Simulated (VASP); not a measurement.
# Al15TeN15 (a cell with a defect) in VASP: a series of runs

The runs below take Al15TeN15 (a cell with a defect) through single point, with PBE.

Everything below comes from runs of VASP 6.6.1. Logs are shortened: lines on timing, memory, paths and dates and some standing lists are left out, and cuts for length are marked.

**1. The cell of the first run**

The cell holds a defect, 31 atoms: a = 6.260 Å, b = 6.260 Å, c = 10.035 Å, α = 90.00°, β = 90.00°, γ = 120.00°.

**2. Single point, PBE**

INCAR reads:

```
PREC = Accurate
ENCUT = 520
EDIFF = 1E-7
ISMEAR = -1
SIGMA = 0.01
LREAL = Auto
LASPH = True
NELM = 60
ALGO = Normal
ISIF = 2
LWAVE = False
LCHARG = False
GGA = PE
NELECT = 128.0
NBANDS = 84
```

KPOINTS reads:

```
Automatic mesh
0
Gamma
  2 2 2
  0.5 0.5 0.5
```

POSCAR reads:

```
Al15TeN15
1.0
    6.2595139128      0.0000000578      0.0000000000
   -3.1297570064      5.4208980350      0.0000000000
    0.0000000000      0.0000000000     10.0348065929
Al Te N
15 1 15
Direct
    0.3307474556      0.1687271658      0.2232216762
    0.3392387059      0.1601714892      0.7493603604
    0.1670586149      0.3319750915      0.9799135016
    0.3309420025      0.6646236764      0.2497161479
    0.1563880970      0.7993580706      0.5068000897
    0.3392602148      0.6595356608      0.7523363916
    0.1675917063      0.8270181043      0.9973001574
    0.8345661907      0.1683098127      0.2499709235
    0.6997870255      0.3427787727      0.5068694347
    0.8403037416      0.1602577276      0.7520239053
    0.6723671722      0.3315017183      0.9972729932
    0.8339805380      0.6660901473      0.2534094669
    0.6618108359      0.8368511724      0.4957859944
    0.8352877231      0.6637436707      0.7511179177
    0.6686020414      0.8306945588      1.0030446458
    0.2696373787      0.2295872793      0.4622034957
    0.1623946424      0.3358349462      0.1718827424
    0.3393588790      0.1598754450      0.9430566607
    0.1730753075      0.3273556006      0.7314955235
    0.3439135393      0.6974850372      0.4302441186
    0.1626037925      0.8264798352      0.1833357800
    0.3424138616      0.6756507037      0.9417146870
    0.1684286382      0.8183665804      0.6977692845
    0.8011070607      0.1547007886      0.4304720784
    0.6735799514      0.3376069576      0.1833026398
    0.8233367350      0.1565074350      0.9412877200
    0.6806414834      0.3304224903      0.6977428413
    0.8299769731      0.6692276723      0.4428439192
    0.6699332979      0.8295738862      0.1886573983
    0.8329521214      0.6658898683      0.9389350265
    0.6712741818      0.8277940979      0.6902058739
```

Potentials or basis: VASP PAW PBE potentials, release 64 (Al, Te, N).

The run is started by

```bash
cat potpaw_PBE.64/Al/POTCAR potpaw_PBE.64/Te/POTCAR potpaw_PBE.64/N/POTCAR > POTCAR
mpirun -np 1 vasp_std > vasp.out
```

OUTCAR:

```text
PREC = Accurate
   ENCUT = 520
   EDIFF = 1E-7
   ISMEAR = -1
   LREAL = Auto
   LASPH = True
   NELM = 60
   ISIF = 2
   GGA = PE
   NELECT = 128.0

 ion  position               nearest neighbor table
   1  0.331  0.169  0.223-  17 1.89  21 1.90  25 1.90  16 2.49  11 2.93   7 2.93   3 3.02   4 3.11
                             8 3.12  12 3.14  12 3.15   8 3.17   4 3.17
   2  0.339  0.160  0.749-  19 1.82  27 1.92  23 1.92  18 1.94   3 2.97  16 2.98  11 3.07   7 3.07
                             9 3.12   5 3.12  10 3.12   6 3.13  14 3.13  14 3.13   6 3.13  10 3.14
   3  0.167  0.332  0.980-  22 1.90  18 1.90  26 1.90  17 1.93  19 2.49  10 2.89   6 2.89   2 2.97
                             1 3.02  11 3.10   7 3.10  15 3.14  15 3.14   7 3.17  11 3.17   4 3.25
   4  0.331  0.665  0.250-  20 1.82  21 1.91  29 1.94  17 1.95  13 3.05  15 3.08   5 3.08   7 3.09
                             8 3.11   1 3.11  12 3.12  12 3.14   8 3.15   1 3.17   3 3.25  16 3.33
   5  0.156  0.799  0.507-  20 1.77  28 1.89  23 1.92  16 2.46   9 2.86  14 3.01   6 3.02  13 3.06
                             4 3.08  12 3.09   2 3.12  13 3.22
   6  0.339  0.660  0.752-  19 1.81  23 1.87  22 1.90  31 1.90   3 2.89   5 3.02   7 3.07  15 3.09
                            14 3.09  13 3.11  10 3.12   2 3.13   2 3.13  10 3.14  14 3.17
   7  0.168  0.827  0.997-  22 1.86  21 1.87  18 1.88  30 1.91   1 2.93  14 3.06   6 3.07   2 3.07
                             4 3.09  11 3.10   3 3.10  15 3.13  15 3.14  12 3.14  11 3.16   3 3.17
   8  0.835  0.168  0.250-  24 1.82  25 1.91  29 1.94  17 1.94  13 3.05   9 3.08  15 3.08  11 3.09
                             4 3.11   1 3.12  12 3.12  12 3.14   4 3.15   1 3.17   3 3.25  16 3.32
   9  0.700  0.343  0.507-  24 1.77  28 1.89  27 1.92  16 2.46   5 2.86  14 3.01  10 3.02  13 3.06
                             8 3.08  12 3.09   2 3.12  13 3.22
  10  0.840  0.160  0.752-  19 1.82  27 1.87  26 1.90  31 1.91   3 2.89   9 3.02  11 3.07  15 3.09
                            14 3.09  13 3.11   2 3.12   6 3.12   6 3.14   2 3.14  14 3.17
  11  0.672  0.332  0.997-  26 1.86  25 1.87  18 1.89  30 1.91   1 2.93  14 3.06  10 3.07   2 3.07
                             8 3.09   3 3.10   7 3.10  15 3.12  15 3.14  12 3.15   7 3.16   3 3.17
  12  0.834  0.666  0.253-  29 1.89  28 1.90  25 1.91  21 1.92  13 3.06  15 3.08   5 3.09   9 3.09
                             4 3.12   8 3.12   8 3.14   1 3.14   7 3.14   4 3.14  11 3.15   1 3.15
  13  0.662  0.837  0.496-  24 1.85  20 1.85  28 1.90  31 1.95   8 3.05   4 3.05   5 3.06   9 3.06
                            12 3.06   6 3.11  10 3.11  14 3.18   9 3.22   5 3.22  16 3.36  16 3.36
  14  0.835  0.664  0.751-  31 1.88  30 1.88  23 1.89  27 1.89   9 3.01   5 3.01  11 3.06   7 3.06
                             6 3.09  10 3.09  15 3.11   2 3.13   2 3.13  10 3.17   6 3.17  13 3.18
  15  0.669  0.831  0.003-  29 1.86  26 1.87  22 1.87  30 1.90   4 3.08   8 3.08  12 3.08   6 3.09
                            10 3.09  14 3.11  11 3.12   7 3.13   7 3.14  11 3.14   3 3.14   3 3.14
  16  0.270  0.230  0.462-   9 2.46   5 2.46   1 2.49   2 2.98   8 3.32   4 3.33  13 3.36  13 3.36

  17  0.162  0.336  0.172-   1 1.89   3 1.93   8 1.94   4 1.95
  18  0.339  0.160  0.943-   7 1.88  11 1.89   3 1.90   2 1.94
  19  0.173  0.327  0.731-   6 1.81  10 1.82   2 1.82   3 2.49
  20  0.344  0.697  0.430-   5 1.77   4 1.82  13 1.85
  21  0.163  0.826  0.183-   7 1.87   1 1.90   4 1.91  12 1.92
  22  0.342  0.676  0.942-   7 1.86  15 1.87   3 1.90   6 1.90
  23  0.168  0.818  0.698-   6 1.87  14 1.89   5 1.92   2 1.92
  24  0.801  0.155  0.430-   9 1.77   8 1.82  13 1.85
  25  0.674  0.338  0.183-  11 1.87   1 1.90   8 1.91  12 1.91
  26  0.823  0.157  0.941-  11 1.86  15 1.87  10 1.90   3 1.90
  27  0.681  0.330  0.698-  10 1.87  14 1.89   9 1.92   2 1.92
  28  0.830  0.669  0.443-   5 1.89   9 1.89  13 1.90  12 1.90
  29  0.670  0.830  0.189-  15 1.86  12 1.89   8 1.94   4 1.94
  30  0.833  0.666  0.939-  14 1.88  15 1.90  11 1.91   7 1.91
  31  0.671  0.828  0.690-  14 1.88   6 1.90  10 1.91  13 1.95

  LATTYP: Found a hexagonal cell.
 ALAT       =     6.2595139128
 C/A-ratio  =     1.6031287306

  Lattice vectors:

 A1 = (   6.2595139128,   0.0000000578,   0.0000000000)
 A2 = (  -3.1297570064,   5.4208980350,   0.0000000000)
 A3 = (   0.0000000000,   0.0000000000,  10.0348065929)

Analysis of symmetry for initial positions (statically):
=====================================================================
 Subroutine PRICEL returns:
 Original cell was already a primitive cell.

 Routine SETGRP: Setting up the symmetry group for a
 hexagonal supercell.

 Subroutine GETGRP returns: Found  1 space group operations
 (whereof  1 operations were pure point group operations)
 out of a pool of 24 trial point group operations.

The static configuration has the point symmetry C_1 .

Analysis of symmetry for dynamics (positions and initial velocities):
=====================================================================
 Subroutine PRICEL returns:
[... 115 lines left out ...]
     0.500000000  0.500000000  0.500000000

 Subroutine IBZKPT returns following result:
 ===========================================

 Found     12 irreducible k-points:

 Following reciprocal coordinates:
            Coordinates               Weight
  0.250000  0.250000  0.250000      2.000000
 -0.250000  0.500000  0.250000      2.000000
  0.500000  0.250000  0.250000      2.000000
 -0.250000 -0.250000  0.250000      2.000000
  0.250000  0.500000  0.250000      2.000000
  0.500000 -0.250000  0.250000      2.000000
 -0.250000  0.250000  0.250000      2.000000
 -0.250000  0.000000  0.250000      2.000000
  0.000000 -0.250000  0.250000      2.000000
  0.250000 -0.250000  0.250000      2.000000
  0.250000  0.000000  0.250000      2.000000
  0.000000  0.250000  0.250000      2.000000
   k-points           NKPTS =     12   k-points in BZ     NKDIM =     12   number of bands    NBANDS=     84
   number of dos      NEDOS =    301   number of ions     NIONS =     31
   total plane-waves  NPLWV = 184320
   dimension x,y,z NGX =    48 NGY =   48 NGZ =   80
   dimension x,y,z NGXF=    96 NGYF=   96 NGZF=  160
   ions per type =              15   1  15
   NGX,Y,Z   is equivalent  to a cutoff of  12.75, 12.75, 13.25 a.u.
   NGXF,Y,Z  is equivalent  to a cutoff of  25.50, 25.50, 26.51 a.u.
 SYSTEM =  unknown system
   PREC   = accura    normal or accurate (medium, high low for compatibility)
   ISTART =      0    job   : 0-new  1-cont  2-samecut
   ICHARG =      2    charge: 1-file 2-atom 10-const
   ISPIN  =      1    spin polarized calculation?
   LNONCOLLINEAR =      F non collinear calculations
   LSORBIT =      F    spin-orbit coupling
   LASPH  =      T    aspherical Exc in radial PAW
   ENCUT  =  520.0 eV  38.22 Ry    6.18 a.u.  11.64 11.64 18.66*2*pi/ulx,y,z
   NELM   =     60;   NELMIN=  2; NELMDL= -5     # of ELM steps
   EDIFF  = 0.1E-06   stopping-criterion for ELM
   LREAL  =      T    real-space projection
   EDIFFG = 0.1E-05   stopping-criterion for IOM
   NSW    =      0    number of steps for IOM
   IBRION =     -1    ionic relax: 0-MD 1-quasi-New 2-CG
   NFREE  =      0    steps in history (QN), initial steepest desc. (CG)
   ISIF   =      2    stress and relaxation
   ISYM   =      2    0-nonsym 1-usesym 2-fastsym
   POTIM  = 0.5000    time-step for ionic-motion
   TEBEG  =    0.0;   TEEND  =   0.0 temperature during run
   PSTRESS=    0.0 pullay stress
   NELECT =     128.0000    total number of electrons
   NUPDOWN=      -1.0000    fix difference up-down
   EMIN   =  10.00;   EMAX   =-10.00  energy-range for DOS
   EFERMI =   0.00;   METHOD = LEGACY
   ISMEAR =    -1;   SIGMA  =   0.01  broadening in eV -4-tet -1-fermi 0-gaus
   EFERMI_NEDOS =   21; number of points for ismear=-14 and -15
   IALGO  =     38    algorithm
   IMIX   =      4    mixing-type and parameters
     AMIX     =   0.40;   BMIX     =  1.00
     AMIX_MAG =   1.60;   BMIX_MAG =  1.00
  volume/ion in A,a.u.               =      10.98        74.12
  Fermi-wavevector in a.u.,A,eV,Ry     =   1.181511  2.232733 18.993310  1.395969
  Thomas-Fermi vector in A             =   2.317783
   LORBIT       =      0    0 simple, 1 ext, 2 COOP (PROOUT), +10 PAW based schemes
   GGA     = PE    functional components
   LHFCALC =     F    Hartree Fock is set to
   AEXX    =    0.0000 exact exchange contribution
   IVDW    =     0    specifies the selected vdW correction
   LEPSILON=     F    determine dielectric tensor
   LRPA    =     F    only Hartree local field effects (RPA)
 non-spin polarized calculation
  energy-cutoff  :      520.00
  volume of cell :      340.50
 maximum number of plane-waves:      9165
 NGX is ok and might be reduce to    48

 number of electron     127.9999997 magnetization

 Free energy of the ion-electron system (eV)
  ---------------------------------------------------
  ext. energy  EPLUGINS =         0.00000000
  ---------------------------------------------------
  free energy    TOTEN  =      -203.42327050 eV

  energy without entropy =     -203.42327050  energy(sigma->0) =     -203.42327050

 E-fermi :   9.2288     XC(G=0): -10.9343

 val. band max:        8.9268862004   @ k =  -0.2500   0.0000   0.2500
 cond. band min:      11.1229005831   @ k =  -0.2500   0.2500   0.2500
 fundamental gap:      2.1960143826
 Fermi energy:         9.2288184211

 k-point     1 :       0.2500    0.2500    0.2500
  band No.  band energies     occupation
      1      -8.6007      2.00000
      2      -8.0514      2.00000
      3      -7.9661      2.00000
      4      -7.8668      2.00000
      5      -7.5103      2.00000
      6      -7.3515      2.00000
[... 937 lines left out ...]
     75      12.4945      0.00000
     76      12.5872      0.00000
 [bands above 76 left out]

------------------------ aborting loop because EDIFF is reached ----------------------------------------

  FORCE on cell =-STRESS in cart. coord.  units (eV):
  Direction    XX          YY          ZZ          XY          YZ          ZX
  --------------------------------------------------------------------------------------
  -------------------------------------------------------------------------------------
  Total       41.1716259     40.6702055     42.3538753     -0.5834906     -1.5940476      2.7085271
  in kB      193.7259253    191.3665787    199.2887945     -2.7455137     -7.5005136     12.7445030
  external PRESSURE =     194.7937662 kB  Pullay stress =       0.0000000 kB

 VOLUME and BASIS-vectors are now :
 -----------------------------------------------------------------------------
  energy-cutoff  :      520.00
  volume of cell :      340.50
      direct lattice vectors                 reciprocal lattice vectors
     6.259513913  0.000000058  0.000000000     0.159756813  0.092235641  0.000000000
    -3.129757006  5.420898035  0.000000000    -0.000000002  0.184471279  0.000000000
     0.000000000  0.000000000 10.034806593     0.000000000  0.000000000  0.099653141

 POSITION                                       TOTAL-FORCE (eV/Angst)
 -----------------------------------------------------------------------------------
      1.54224      0.91465      2.23999         0.188261     -0.081336     -0.231077
      1.62217      0.86827      7.51969         0.123569     -0.082350     -0.072853
      0.00670      1.79960      9.83324        -0.127955      0.067921     -0.114926
     -0.00857      3.60286      2.50585         0.128386      0.010370     -0.068678
     -1.52288      4.33324      5.08564        -0.074959     -0.019606     -0.007941
      0.05942      3.57528      7.54955         0.098794     -0.112824     -0.045089
[... 23 lines left out ...]
      3.12980      3.60972      9.42203         0.152533     -0.066971      0.064077
      1.61106      4.48739      6.92608        -0.200926      0.134629     -0.130176
 -----------------------------------------------------------------------------------
    total drift:                                0.009985      0.001368      0.004734

  FREE ENERGIE OF THE ION-ELECTRON SYSTEM (eV)
  ---------------------------------------------------
  free  energy   TOTEN  =      -203.4232704987 eV

  energy  without entropy=     -203.4232704987  energy(sigma->0) =     -203.42327050
```

Run time: 7.6 min. Hardware: 1 thread of Intel Xeon Platinum 8488C (Sapphire Rapids), shared host; peak memory 0.55 GiB.

Results:

```yaml
Free_energy: -203.4233 eV
Largest_force: 0.901 eV/Å
```

Forces on the atoms (eV/Å):
```
Al   0.188 -0.081 -0.231
Al   0.124 -0.082 -0.073
Al  -0.128  0.068 -0.115
Al   0.128  0.010 -0.069
Al  -0.075 -0.020 -0.008
Al   0.099 -0.113 -0.045
Al  -0.098  0.103 -0.096
Al   0.033 -0.115 -0.075
Al  -0.020  0.077 -0.018
Al   0.161 -0.025 -0.049
Al  -0.151  0.030 -0.094
Al   0.105 -0.073 -0.128
Al  -0.331  0.186 -0.099
Al   0.177 -0.107 -0.064
Al  -0.141  0.073 -0.103
Te  -0.503  0.284  0.309
N   -0.177  0.150  0.026
N    0.217 -0.126  0.153
N   -0.245  0.074  0.428
N    0.210  0.002 -0.001
N   -0.201  0.128  0.077
N    0.204 -0.121  0.034
N   -0.162  0.107  0.072
N    0.108 -0.167 -0.010
N   -0.231  0.058  0.088
N    0.225 -0.101  0.060
N   -0.155  0.118  0.070
N    0.770 -0.446 -0.138
N   -0.084  0.040  0.163
N    0.153 -0.067  0.064
N   -0.201  0.135 -0.130
```

Caveat: the k points lie up to 0.58 Å⁻¹ apart; the cell carries a net charge on a neutralising background, which shifts energy and pressure; the cell is charged against a uniform background, so pressure and absolute levels hang on convention; spin-orbit coupling is left out, which moves the levels of the heavy elements.

**3. Single point, PBE**

INCAR reads:

```
ALGO = Normal
EDIFF = 1E-7
ENCUT = 520
GGA = PE
ISIF = 2
ISMEAR = -1
LASPH = True
LCHARG = False
LREAL = Auto
LWAVE = False
NBANDS = 84
NELM = 80
PREC = Accurate
SIGMA = 0.01
```

KPOINTS is that of step 2.

POSCAR reads:

```
Al15TeN15
1.0
    6.2595139128      0.0000000578      0.0000000000
   -3.1297570064      5.4208980350      0.0000000000
    0.0000000000      0.0000000000     10.0348065929
Al Te N
15 1 15
Direct
    0.3198051942      0.1726949784      0.2183875984
    0.3410254372      0.1542417900      0.7527546165
    0.1636259990      0.3332946430      0.9904095679
    0.3312570331      0.6708052359      0.2474216655
    0.1501107600      0.8001840016      0.5114932089
    0.3405815118      0.6545694514      0.7492308066
    0.1656412829      0.8248002865      0.9968354671
    0.8261854794      0.1646906014      0.2476075233
    0.6984162173      0.3469064697      0.5116224443
    0.8413603161      0.1551957463      0.7492291610
    0.6701830271      0.3295992961      0.9971750877
    0.8296262919      0.6650799286      0.2506664975
    0.6677408741      0.8303162124      0.5004971156
    0.8357120011      0.6591294223      0.7544979157
    0.6674341606      0.8289869104      1.0000844980
    0.2519634046      0.2447366890      0.4671184245
    0.1542791585      0.3413196140      0.1767704296
    0.3331611279      0.1623385765      0.9433694972
    0.1764110852      0.3195936781      0.6996792691
    0.3455761183      0.6914237634      0.4347872803
    0.1613101522      0.8305334516      0.1860581535
    0.3373855063      0.6673891657      0.9374672665
    0.1690332698      0.8148379196      0.6977767122
    0.8148894718      0.1556260385      0.4358703875
    0.6624893255      0.3314892150      0.1872026233
    0.8293009191      0.1596217585      0.9375761321
    0.6800632670      0.3254862480      0.6976225088
    0.8310163747      0.6653964448      0.4408455220
    0.6659760413      0.8305300274      0.1879159532
    0.8317436652      0.6630194281      0.9411176556
    0.6731710945      0.8226200149      0.6896152848
```

Potentials or basis: VASP PAW PBE potentials, release 64 (Al, Te, N).

The run is started by

```bash
cat potpaw_PBE.64/Al/POTCAR potpaw_PBE.64/Te/POTCAR potpaw_PBE.64/N/POTCAR > POTCAR
mpirun -np 1 vasp_std > vasp.out
```

Run time: 10 min. Hardware: 1 thread of Intel Xeon Platinum 8488C (Sapphire Rapids), shared host; peak memory 0.55 GiB.

The run converged. Its results:

| Quantity | Value |
| --- | --- |
| Free energy | -219.9231 eV |
| Pressure | 5.9 GPa |
| Largest force | 0.716 eV/Å |
| Band gap on the k mesh | 0.02 eV |

Forces on the atoms (eV/Å):
```
Al   0.310 -0.193 -0.220
Al   0.122 -0.083 -0.069
Al  -0.136  0.041 -0.111
Al   0.083 -0.009  0.032
Al   0.302 -0.141 -0.149
Al   0.096 -0.047 -0.137
Al  -0.139  0.080 -0.105
Al   0.035 -0.061 -0.007
Al   0.257 -0.141 -0.073
Al   0.105 -0.057 -0.074
Al  -0.116  0.053 -0.066
Al   0.120 -0.091 -0.178
Al  -0.384  0.195 -0.066
Al   0.164 -0.095 -0.057
Al  -0.108  0.089 -0.096
Te  -0.441  0.188  0.337
N   -0.167  0.144  0.076
N    0.184 -0.113  0.125
N   -0.139  0.040  0.221
N   -0.151  0.095 -0.035
N   -0.190  0.192  0.039
N    0.160 -0.148  0.115
N   -0.215  0.154  0.101
N    0.011  0.061 -0.019
N   -0.242  0.136  0.046
N    0.199 -0.115  0.115
N   -0.222  0.155  0.100
N    0.596 -0.381 -0.109
N   -0.105  0.033  0.128
N    0.180 -0.094  0.094
N   -0.171  0.112  0.044
```

Stress tensor (GPa, compression positive):
```
 3.94  1.03  2.96
 1.03  5.35 -1.69
 2.96 -1.69  8.38
```

Levels at points of the mesh, in eV from the valence-band top:
```tsv
k point	band 60	band 61	band 62	band 63	band 64	band 65	band 66	band 67
(0.25, 0.25, 0.25)	-2.25	-2.09	-1.17	-0.45	0.43	3.60	4.16	4.22
```

Caveat: the k points lie up to 0.58 Å⁻¹ apart; spin-orbit coupling is left out, which moves the levels of the heavy elements.
